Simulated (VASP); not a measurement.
# Mg in VASP: a series of runs, part 2 of 2

VASP 6.6.1. Earlier steps stand in the parts before.

## (3) Single point, LDA

Contents of INCAR:

```
PREC = Accurate ; ENCUT = 520
EDIFF = 1E-6 ; ISMEAR = -1
SIGMA = 0.1 ; LREAL = F
LASPH = T ; NELM = 120
ALGO = Normal ; ISIF = 2
LWAVE = F ; LCHARG = F
NBANDS = 13 ; GGA_COMPAT = F
NELMDL = -8
```

Contents of KPOINTS:

```
Automatic mesh
0
Gamma
  13 13 1
```

Contents of POSCAR:

```
Mg
1.0
    3.1367078614      0.0000000000      0.0000000000
   -1.5683539307      2.7164686922      0.0000000000
    0.0000000000      0.0000000000     26.1581000000
Mg
5
Direct
    0.0000000000      0.0000000000      0.3031118965
    0.3333333333      0.6666666667      0.4018737040
    0.0000000000      0.0000000000      0.4999999965
    0.3333333333      0.6666666667      0.5981263017
    0.0000000000      0.0000000000      0.6968881011
```

Potentials or basis: VASP PAW LDA potentials, release 64 (Mg).

On the command line:

```console
$ cat potpaw_LDA.64/Mg/POTCAR > POTCAR
$ mpirun -np 1 vasp_std > vasp.out
```

It took 80 s on 1 thread of Intel Xeon (Emerald Rapids), shared host; peak memory 0.26 GiB.

It converged, with:

```
Free energy            : -8.3901 eV
Largest force          : 0.016 eV/Å
Band gap on the k mesh : zero (bands 5 and 6 overlap by 1.53 eV)
```

Forces on the atoms (eV/Å):
```
Mg   0.000  0.000  0.016
Mg   0.000  0.000  0.002
Mg   0.000  0.000  0.000
Mg   0.000  0.000 -0.002
Mg   0.000  0.000 -0.016
```

Levels at points of the mesh, in eV from the Fermi level:
```csv
k point,band 2,band 3,band 4,band 5,band 6,band 7,band 8,band 9
"(0.00, 0.00, 0.00)",-6.38,-5.48,-4.25,-2.70,-1.22,0.70,2.31,3.33
```

Caveat: there is no dipole correction, which matters where the two faces differ.

## (4) Single point, LDA

Contents of INCAR:

```
  PREC = Accurate
  ENCUT = 520
  EDIFF = 1E-6
  ISMEAR = -1
  SIGMA = 0.1
  LREAL = False
  LASPH = True
  NELM = 120
  ALGO = Normal
  ISIF = 2
  LWAVE = False
  LCHARG = False
  LDIPOL = True
  IDIPOL = 3
  DIPOL = 0.5 0.5 0.500
  GGA = CA
  NBANDS = 13
  EFIELD = -0.1
  GGA_COMPAT = False
  NELMDL = -8
```

Contents of KPOINTS:

```
regular mesh
0
Gamma
  13 13 1
```

POSCAR is that of step 3.

Potentials or basis: VASP PAW LDA potentials, release 64 (Mg).

On the command line:

```console
$ cat potpaw_LDA.64/Mg/POTCAR > POTCAR
$ mpirun -np 1 vasp_std > vasp.out
```

OUTCAR:

```text
PREC = Accurate
   ENCUT = 520
   EDIFF = 1E-6
   ISMEAR = -1
   LREAL = False
   LASPH = True
   NELM = 120
   ISIF = 2
   GGA = CA
   NELMDL = -8

 ion  position               nearest neighbor table
   1  0.000  0.000  0.303-   2 3.15   2 3.15   2 3.15
   2  0.333  0.667  0.402-   3 3.14   3 3.14   3 3.14   1 3.15   1 3.15   1 3.15
   3  0.000  0.000  0.500-   2 3.14   2 3.14   2 3.14   4 3.14   4 3.14   4 3.14
   4  0.333  0.667  0.598-   3 3.14   3 3.14   3 3.14   5 3.15   5 3.15   5 3.15
   5  0.000  0.000  0.697-   4 3.15   4 3.15   4 3.15

  LATTYP: Found a hexagonal cell.
 ALAT       =     3.1367078614
 C/A-ratio  =     8.3393485003

  Lattice vectors:

 A1 = (   3.1367078614,   0.0000000000,   0.0000000000)
 A2 = (  -1.5683539307,   2.7164686922,   0.0000000000)
 A3 = (   0.0000000000,   0.0000000000,  26.1581000000)

Analysis of symmetry for initial positions (statically):
=====================================================================
 Subroutine PRICEL returns:
 Original cell was already a primitive cell.

 Routine SETGRP: Setting up the symmetry group for a
 hexagonal supercell.

 Subroutine GETGRP returns: Found 12 space group operations
[... 504 lines left out ...]
      6      -0.1489      0.03130
      7       0.0663      0.00369
      8       0.6694      0.00001
      9       0.9992      0.00000
     10       1.5837      0.00000
     11       2.1986      0.00000
     12       2.3730      0.00000
     13       2.5395      0.00000

------------------------ aborting loop because EDIFF is reached ----------------------------------------

 vacuum level on the upper side and lower side of the slab       (xc-potential included)         0.569        -0.694

  FORCE on cell =-STRESS in cart. coord.  units (eV):
  Direction    XX          YY          ZZ          XY          YZ          ZX
  --------------------------------------------------------------------------------------
  -------------------------------------------------------------------------------------
  Total       -1.4518272     -1.4518272     -0.1737060     -0.0000000     -0.0000000      0.0000000
  in kB      -10.4361553    -10.4361553     -1.2486489     -0.0000000     -0.0000000      0.0000000
  external PRESSURE =      -7.3736531 kB  Pullay stress =       0.0000000 kB

 VOLUME and BASIS-vectors are now :
 -----------------------------------------------------------------------------
  energy-cutoff  :      520.00
  volume of cell :      222.89
      direct lattice vectors                 reciprocal lattice vectors
     3.136707861  0.000000000  0.000000000     0.318805590  0.184062493  0.000000000
    -1.568353931  2.716468692  0.000000000     0.000000000  0.368124986  0.000000000
     0.000000000  0.000000000 26.158100000     0.000000000  0.000000000  0.038229076

 POSITION                                       TOTAL-FORCE (eV/Angst)
 -----------------------------------------------------------------------------------
      0.00000      0.00000      7.92883         0.000000     -0.000000      0.016583
     -0.00000      1.81098     10.51225         0.000000     -0.000000      0.001025
      0.00000      0.00000     13.07905        -0.000000      0.000000     -0.000620
     -0.00000      1.81098     15.64585        -0.000000      0.000000     -0.001978
      0.00000      0.00000     18.22927        -0.000000      0.000000     -0.015010
 -----------------------------------------------------------------------------------
    total drift:                               -0.000000      0.000000     -0.000031

  FREE ENERGIE OF THE ION-ELECTRON SYSTEM (eV)
  ---------------------------------------------------
  free  energy   TOTEN  =        -8.3933792478 eV

  energy  without entropy=       -8.3257902623  energy(sigma->0) =       -8.35958476

 vacuum level on the upper side and lower side of the slab         3.869         2.694
```

OSZICAR:

```text
N       E                     dE             d eps       ncg     rms          rms(c)
DAV:   1     0.115767637171E+02    0.11577E+02   -0.28030E+03   546   0.505E+02
DAV:   2    -0.800599450127E+01   -0.19583E+02   -0.18324E+02   787   0.656E+01
DAV:   3    -0.875831437389E+01   -0.75232E+00   -0.73929E+00   711   0.115E+01
[... 17 lines left out ...]
DAV:  21    -0.839336442344E+01   -0.17181E-04   -0.51002E-06   571   0.578E-03    0.451E-04
DAV:  22    -0.839337227079E+01   -0.78473E-05   -0.43064E-07   530   0.226E-03    0.317E-04
DAV:  23    -0.839337732951E+01   -0.50587E-05   -0.24373E-07   500   0.129E-03    0.302E-04
DAV:  24    -0.839337866634E+01   -0.13368E-05   -0.60598E-08   496   0.742E-04    0.216E-04
DAV:  25    -0.839337924783E+01   -0.58149E-06   -0.39969E-08   473   0.532E-04
   1 F= -.83933792E+01 E0= -.83595848E+01  d E =-.675890E-01
```

Wall time 2.7 min (1 thread of Intel Xeon 8481C, shared host); peak memory 0.27 GiB.

Results:

```
Free energy            : -8.3934 eV
Largest force          : 0.017 eV/Å
Band gap on the k mesh : zero (bands 5 and 6 overlap by 1.53 eV)
```

Forces in eV/Å, atoms in the order of the input:
```
Mg   0.000  0.000  0.017
Mg   0.000  0.000  0.001
Mg   0.000  0.000 -0.001
Mg   0.000  0.000 -0.002
Mg   0.000  0.000 -0.015
```

## (5) Single point, LDA

Contents of INCAR:

```
SYSTEM = Mg
PREC = Accurate
ENCUT = 520
EDIFF = 1E-6
ISMEAR = -1
SIGMA = 0.1
LREAL = .False.
LASPH = .True.
NELM = 120
ALGO = Normal
ISIF = 2
LWAVE = .False.
LCHARG = .False.
LDIPOL = .True.
IDIPOL = 3
DIPOL = 0.5 0.5 0.500
NBANDS = 13
GGA_COMPAT = .False.
NELMDL = -8
```

Contents of KPOINTS:

```
Automatic mesh
0
Gamma
  13 13 1
  0 0 0
```

Contents of POSCAR:

```
Mg
1.0
    3.1367078614      0.0000000000      0.0000000000
   -1.5683539307      2.7164686922      0.0000000000
    0.0000000000      0.0000000000     26.1581000000
Mg
5
Direct
    0.0000000000      0.0000000000      0.3058323519
    0.3333333340      0.6666666660      0.4029161761
    0.0000000000      0.0000000000      0.4999999997
    0.3333333340      0.6666666660      0.5970838239
    0.0000000000      0.0000000000      0.6941676481
```

On the command line:

```console
$ cat potpaw_LDA.64/Mg/POTCAR > POTCAR
$ mpirun -np 1 vasp_std > vasp.out
```

It took 83 s on 1 thread of Intel Xeon 8481C, shared host; peak memory 0.26 GiB.

Results (log left out):

- Free energy: -8.3880 eV
- Largest force: 0.056 eV/Å
- Band gap on the k mesh: zero (bands 5 and 6 overlap by 1.53 eV)

Forces in eV/Å, atoms in the order of the input:
```
Mg   0.000  0.000 -0.056
Mg   0.000  0.000  0.025
Mg   0.000  0.000  0.000
Mg   0.000  0.000 -0.025
Mg   0.000  0.000  0.056
```

Levels at points of the mesh, in eV from the Fermi level:
```csv
k point,band 1,band 2,band 3,band 4,band 5,band 6,band 7,band 8,band 9,band 10
"(0.00, 0.00, 0.00)",-6.99,-6.42,-5.49,-4.23,-2.63,-1.18,0.80,2.40,3.39,4.32
```

## (6) The runs side by side

| cell | dipole correction | electric field (eV/Å) | gap on the mesh (eV) | largest force (eV/Å) |
| --- | --- | --- | --- | --- |
| as given, atomic positions A | yes | -0.1 eV/Å | none | 0.02 |
| as given, atomic positions A | no | - | none | 0.02 |
| as given, atomic positions B | yes | - | none | 0.06 |

Alike in all rows: task single point; level LDA; potentials or basis VASP PAW LDA potentials, release 64 (Mg); no spin polarisation; k mesh 13 × 13 × 1; cutoff (eV) 520; smearing fermi-dirac 0.1 eV.

Caveats: there is no dipole correction, which matters where the two faces differ (at least some runs).

Absolute energies hang on the potentials; compare differences alone.
